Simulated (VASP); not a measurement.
# PtSe2 (R-3m) in VASP: notebook, part 2 of 2

VASP 6.6.1. Earlier steps stand in the parts before.

## 3. Single point, PBE

INCAR

```
SYSTEM = PtSe2
PREC     = Accurate       ! precision mode
ENCUT    = 500            ! plane-wave cutoff, eV
EDIFF    = 1E-6           ! SCF threshold, eV
ISMEAR   = 0              ! smearing method
SIGMA    = 0.01           ! smearing width, eV
LREAL    = .FALSE.        ! projectors in reciprocal space
LASPH    = .TRUE.         ! aspherical terms in the spheres
NELM     = 120            ! most SCF steps
ALGO     = Normal         ! electronic algorithm
ISIF     = 2              ! what is computed and relaxed
LWAVE    = .FALSE.        ! write WAVECAR
LCHARG   = .TRUE.         ! write CHGCAR
GGA      = PE             ! functional
LELF     = .TRUE.         ! ELF
LVHAR    = .TRUE.       
NBANDS   = 18             ! bands
GGA_COMPAT= .FALSE.
```

KPOINTS

```
regular mesh
0
G
  4 4 4
  0 0 0
```

POSCAR

```
PtSe2
1.0
    1.8457016919      1.0656163687      5.7607123393
   -1.8457016919      1.0656163687      5.7607123393
    0.0000000000     -2.1312327373      5.7607123393
Pt Se
1 2
Direct
    0.0000000000      0.0000000000      0.0000000000
    0.2567812155      0.2567812155      0.2567812155
    0.7432187845      0.7432187845      0.7432187845
```

Potentials or basis: VASP PAW PBE potentials, release 64 (Pt, Se).

Launch:

```bash
$ cat potpaw_PBE.64/Pt/POTCAR potpaw_PBE.64/Se/POTCAR > POTCAR
$ mpirun -np 1 vasp_std > vasp.out
```

OUTCAR:

```text
SYSTEM = PtSe2
   PREC = Accurate
   ENCUT = 500
   EDIFF = 1E-6
   ISMEAR = 0
   LREAL = .FALSE.
   LASPH = .TRUE.
   NELM = 120
   ISIF = 2
   GGA = PE

 ion  position               nearest neighbor table
   1  0.000  0.000  0.000-   3 2.51   2 2.51   3 2.51   3 2.51   2 2.51   2 2.51
   2  0.257  0.257  0.257-   1 2.51   1 2.51   1 2.51
   3  0.743  0.743  0.743-   1 2.51   1 2.51   1 2.51

  LATTYP: Found a trigonal (rhomboedric) cell.
 ALAT       =     6.1423089825
 COS(alpha) =     0.8194116635

  Lattice vectors:

 A1 = (   1.8457016919,   1.0656163687,   5.7607123393)
 A2 = (  -1.8457016919,   1.0656163687,   5.7607123393)
 A3 = (   0.0000000000,  -2.1312327373,   5.7607123393)

Analysis of symmetry for initial positions (statically):
=====================================================================
 Subroutine PRICEL returns:
 Original cell was already a primitive cell.

 Routine SETGRP: Setting up the symmetry group for a
 trigonal (rhombohedral) supercell.

 Subroutine GETGRP returns: Found 12 space group operations
 (whereof 12 operations were pure point group operations)
 out of a pool of 12 trial point group operations.

The static configuration has the point symmetry D_3d.

Analysis of symmetry for dynamics (positions and initial velocities):
=====================================================================
 Subroutine PRICEL returns:
 Original cell was already a primitive cell.

 Routine SETGRP: Setting up the symmetry group for a
 trigonal (rhombohedral) supercell.

 Subroutine GETGRP returns: Found 12 space group operations
 (whereof 12 operations were pure point group operations)
 out of a pool of 12 trial point group operations.

The dynamic configuration has the point symmetry D_3d.

 Subroutine INISYM returns: Found 12 space group operations
 (whereof 12 operations are pure point group operations),
 and found     1 'primitive' translations

[... 105 lines left out ...]
  volume/ion in A,a.u.               =      22.66       152.92
  Fermi-wavevector in a.u.,A,eV,Ry     =   1.123964  2.123984 17.188177  1.263295
  Thomas-Fermi vector in A             =   2.260633
   LORBIT       =      0    0 simple, 1 ext, 2 COOP (PROOUT), +10 PAW based schemes
   GGA     = PE    functional components
   LHFCALC =     F    Hartree Fock is set to
   AEXX    =    0.0000 exact exchange contribution
   IVDW    =     0    specifies the selected vdW correction
   LEPSILON=     F    determine dielectric tensor
   LRPA    =     F    only Hartree local field effects (RPA)
 non-spin polarized calculation
 Gauss-broadening in eV      SIGMA  =   0.01
  energy-cutoff  :      500.00
  volume of cell :       67.98
 maximum number of plane-waves:      1743
 NGX is ok and might be reduce to    48
   NGX = 23   NGY = 23   NGZ = 23

 number of electron      22.0000000 magnetization

 Free energy of the ion-electron system (eV)
  ---------------------------------------------------
  ext. energy  EPLUGINS =         0.00000000
  ---------------------------------------------------
  free energy    TOTEN  =       -14.23141137 eV

  energy without entropy =      -14.23141137  energy(sigma->0) =      -14.23141137

 E-fermi :   4.9716     XC(G=0):  -9.9319

 val. band max:        4.8810039221   @ k =   0.0000   0.0000   0.0000
 cond. band min:       5.2705401413   @ k =  -0.2500   0.2500   0.0000
 fundamental gap:      0.3895362192
 Fermi energy:         4.9716087988

 k-point     1 :       0.0000    0.0000    0.0000
  band No.  band energies     occupation
      1      -9.9601      2.00000
      2      -7.8620      2.00000
      3      -1.4638      2.00000
      4      -0.8895      2.00000
      5      -0.8895      2.00000
      6       1.3539      2.00000
[... 250 lines left out ...]
      5      -0.5040      2.00000
      6       1.3567      2.00000
[... 10 lines left out ...]
     17      12.9458      0.00000
     18      13.7785      0.00000

------------------------ aborting loop because EDIFF is reached ----------------------------------------

  FORCE on cell =-STRESS in cart. coord.  units (eV):
  Direction    XX          YY          ZZ          XY          YZ          ZX
  --------------------------------------------------------------------------------------
  -------------------------------------------------------------------------------------
  Total        1.8361212      1.8361212      0.9225636      0.0000000      0.0000000      0.0000000
  in kB       43.2735066     43.2735066     21.7428791      0.0000000      0.0000000      0.0000000
  external PRESSURE =      36.0966307 kB  Pullay stress =       0.0000000 kB

 VOLUME and BASIS-vectors are now :
 -----------------------------------------------------------------------------
  energy-cutoff  :      500.00
  volume of cell :       67.98
      direct lattice vectors                 reciprocal lattice vectors
     1.845701692  1.065616369  5.760712339     0.270899681  0.156404004  0.057863214
    -1.845701692  1.065616369  5.760712339    -0.270899681  0.156404004  0.057863214
     0.000000000 -2.131232737  5.760712339     0.000000000 -0.312808008  0.057863214

 POSITION                                       TOTAL-FORCE (eV/Angst)
 -----------------------------------------------------------------------------------
      0.00000      0.00000      0.00000         0.000000     -0.000000     -0.000000
      0.00000      0.00000      4.43773         0.000000     -0.000000     -0.162374
      0.00000      0.00000     12.84441         0.000000      0.000000      0.162374
 -----------------------------------------------------------------------------------
    total drift:                               -0.000000      0.000000     -0.000000

  FREE ENERGIE OF THE ION-ELECTRON SYSTEM (eV)
  ---------------------------------------------------
  free  energy   TOTEN  =       -14.2314113669 eV

  energy  without entropy=      -14.2314113669  energy(sigma->0) =      -14.23141137
```

stdout:

```text
POSCAR found type information on POSCAR PtSe
 POSCAR found :  2 types and       3 ions
 scaLAPACK will be used
 LDA part: xc-table for (Slater+PW92), standard interpolation
 POSCAR, INCAR and KPOINTS ok, starting setup
 FFT: planning ... GRIDC
 FFT: planning ... GRID_SOFT
 FFT: planning ... GRID
 WAVECAR not read
 entering main loop
```

Wall time 52 s (1 thread of AMD EPYC 7R43 (Zen 3), shared host); peak memory 0.27 GiB.

What came out:

* Free energy: -14.2314 eV
* Pressure: 3.6 GPa
* Largest force: 0.162 eV/Å
* Band gap on the k mesh: 0.39 eV (least direct gap 0.79 eV)

Forces on the atoms (eV/Å):
```
Pt   0.000  0.000  0.000
Se   0.000  0.000 -0.162
Se   0.000  0.000  0.162
```

Caveat: the k points lie up to 0.50 Å⁻¹ apart; spin-orbit coupling is left out, which moves the levels of the heavy elements.

## 4. Single point, PBEsol

INCAR

```
PREC = Accurate ; ENCUT = 500
EDIFF = 1E-6 ; ISMEAR = 0
SIGMA = 0.01 ; LREAL = False
LASPH = True ; NELM = 120
ALGO = Normal ; ISIF = 2
LWAVE = False ; LCHARG = False
GGA = PS ; NBANDS = 18
GGA_COMPAT = False
```

KPOINTS

```
Automatic mesh
0
Gamma
  4 4 4
```

POSCAR is that of step 3.

Launch:

```bash
$ cat potpaw_PBE.64/Pt/POTCAR potpaw_PBE.64/Se/POTCAR > POTCAR
$ mpirun -np 1 vasp_std > vasp.out
```

Wall time 50 s (1 thread of AMD EPYC 7R43 (Zen 3), shared host); peak memory 0.26 GiB.

The run converged. Its results:

```yaml
Free_energy: -15.8103 eV
Pressure: -0.7 GPa
Largest_force: 0.178 eV/Å
Band_gap_on_the_k_mesh: 0.34 eV (least direct gap 0.73 eV)
```

Forces in eV/Å, atoms in the order of the input:
```
Pt   0.000  0.000  0.000
Se   0.000  0.000  0.178
Se   0.000  0.000 -0.178
```

Stress tensor (GPa, compression positive):
```
-0.17  0.00  0.00
 0.00 -0.17  0.00
 0.00  0.00 -1.71
```

Levels at points of the mesh, in eV from the valence-band top:
```csv
k point,band 9,band 10,band 11,band 12,band 13,band 14
"(0.00, 0.00, 0.00)",-0.51,-0.51,0.00,2.28,2.28,4.17
"(0.50, 0.00, 0.00)",-2.57,-2.48,-2.32,1.32,1.82,4.97
"(0.50, 0.50, 0.00)",-2.62,-2.57,-1.77,2.38,2.38,3.23
"(0.50, 0.50, 0.50)",-1.63,-0.70,-0.70,2.47,2.47,4.99
```

Caveat: the k points lie up to 0.50 Å⁻¹ apart; the PAW data sets were made with another functional, which shifts forces and pressure a little; spin-orbit coupling is left out, which moves the levels of the heavy elements. A k mesh can miss the band edges.
